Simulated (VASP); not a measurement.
KF: single point with PBE

KF:

```
K F
1.0
     4.44015    0.00000    0.00000
    -2.22008    3.84528    0.00000
     0.00000    0.00000    5.29614
K F
2 2
Direct
  0.33333 0.66667 0.93750
  0.66667 0.33333 0.43750
  0.33333 0.66667 0.43750
  0.66667 0.33333 0.93750
```

This cell differs from its parent crystal: epitaxial xy strain -1.0%.

```json
{
 "Program": "VASP 6.6.1",
 "Task": "single point",
 "Functional": "PBE",
 "Potentials or basis": "VASP PAW PBE potentials, release 64 (K_sv, F)",
 "Cutoff": "520 eV",
 "k mesh": "6 × 6 × 6",
 "Occupations": "fermi-dirac, width 0.02 eV",
 "Spin": "no spin polarisation"
}
```

```json
{
  "Pressure": "1.7 GPa",
  "Band gap on the k mesh": "5.43 eV"
}
```

Stress tensor (GPa, compression positive):
```
1.78 0.00 0.00
0.00 1.78 0.00
0.00 0.00 1.53
```

Levels at points of the mesh, in eV from the valence-band top:
| k point | band 13 | band 14 | band 15 | band 16 | band 17 | band 18 | band 19 | band 20 |
| --- | --- | --- | --- | --- | --- | --- | --- | --- |
| (0.00, 0.00, 0.00) | -0.30 | -0.30 | -0.16 | 0.00 | 5.43 | 9.93 | 10.57 | 10.57 |
| (0.50, 0.00, 0.00) | -0.16 | -0.14 | -0.10 | -0.09 | 7.40 | 8.89 | 9.23 | 9.64 |
| (0.00, 0.00, 0.50) | -0.33 | -0.33 | -0.33 | -0.33 | 7.06 | 7.06 | 11.04 | 11.04 |
| (0.50, 0.00, 0.50) | -0.30 | -0.30 | -0.16 | -0.16 | 8.08 | 8.08 | 10.83 | 10.83 |

It took 40 s on 1 thread of Intel(R) Xeon(R) Platinum 8488C (Sapphire Rapids) (shared host), peak memory 0.23 GiB.

Caveat: the cell differs from its parent crystal (epitaxial xy strain -1.0%); the structure was generated, so it needn't be the stable form of KF. A k mesh can miss the band edges.
